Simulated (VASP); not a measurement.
Wanted: the native input for a VASP 6.6.1 run.

```
Task                   : single point
Functional             : r2SCAN
Potentials or basis    : VASP PAW PBE potentials, release 64 (Li_sv, Nb_sv, O)
Cutoff                 : 520 eV
k mesh                 : 6 × 6 × 6
Occupations            : fermi-dirac, width 0.02 eV
Spin                   : no spin polarisation
Dipole correction      : no
Further INCAR settings : ALGO = Normal; EDIFF = 1e-06; NBANDS = 45
```

The system is LiNbO3.

```xyz
10
Lattice="2.5340 1.4630 4.5656 -2.5340 1.4630 4.5656 0.0000 -2.9260 4.5656" Properties=species:S:1:pos:R:3 pbc="T T T"
Li    0.0000    0.0000    3.8775
Li    0.0000    0.0000   10.7259
Nb    0.0000    0.0000   -0.0005
Nb    0.0000    0.0000    6.8480
O    -0.6799   -1.4063    5.4274
O     1.5579    0.1144    5.4274
O    -0.8780    1.2920    5.4274
O    -1.6560   -0.1710    7.7102
O     0.6799    1.5197    7.7102
O     0.9761   -1.3486    7.7102
```

These files were run (other wordings do the same):

POSCAR

```
LiNbO3
1.0
    2.5340164260      1.4630150640      4.5656133605
   -2.5340164260      1.4630150640      4.5656133605
    0.0000000000     -2.9260301330      4.5656133589
Li Nb O
2 2 6
Direct
    0.2830954088      0.2830954088      0.2830954088
    0.7830954088      0.7830954088      0.7830954088
   -0.0000336684     -0.0000336684     -0.0000336684
    0.4999663316      0.4999663316      0.4999663316
    0.1018888065      0.3701935281      0.7166709251
    0.7166709251      0.1018888065      0.3701935281
    0.3701935281      0.7166709251      0.1018888065
    0.2166709251      0.8701935281      0.6018888065
    0.8701935281      0.6018888065      0.2166709251
    0.6018888065      0.2166709251      0.8701935281
```

INCAR.step1

```
SYSTEM = LiNbO3
  PREC = Accurate
  ENCUT = 520
  ISMEAR = -1
  SIGMA = 0.02
  LREAL = .FALSE.
  LASPH = .TRUE.
  NELM = 100
  NBANDS = 45
  GGA = PE
  ALGO = Normal
  EDIFF = 1E-4
  LWAVE = .TRUE.
  LCHARG = .FALSE.
```

INCAR.step2

```
SYSTEM = LiNbO3
  PREC = Accurate
  ENCUT = 520
  EDIFF = 1E-6
  ISMEAR = -1
  SIGMA = 0.02
  LREAL = .FALSE.
  LASPH = .TRUE.
  NELM = 100
  ALGO = Normal
  ISIF = 2
  LWAVE = .FALSE.
  LCHARG = .TRUE.
  METAGGA = R2SCAN
  LMIXTAU = .TRUE.
  LELF = .TRUE.
  LVHAR = .TRUE.
  NBANDS = 45
  ISTART = 1
```

KPOINTS

```
Automatic mesh
0
G
  6 6 6
  0 0 0
```

Potentials or basis: VASP PAW PBE potentials, release 64 (Li_sv, Nb_sv, O).

Command:

```console
$ cat potpaw_PBE.64/Li_sv/POTCAR potpaw_PBE.64/Nb_sv/POTCAR potpaw_PBE.64/O/POTCAR > POTCAR
$ cp INCAR.step1 INCAR
$ mpirun -np 1 vasp_std > vasp.out
$ cp INCAR.step2 INCAR
$ mpirun -np 1 vasp_std > vasp.out
```

It gave:

The largest force is 0.061 eV/Å and the band gap on the k mesh is 4.08 eV (least direct gap 4.16 eV).

Caveat: the PAW data sets were made with another functional, which shifts forces and pressure a little.

Wall time 16 min on 1 thread of Intel Xeon 8259CL, with other jobs on the host, peak memory 0.33 GiB.
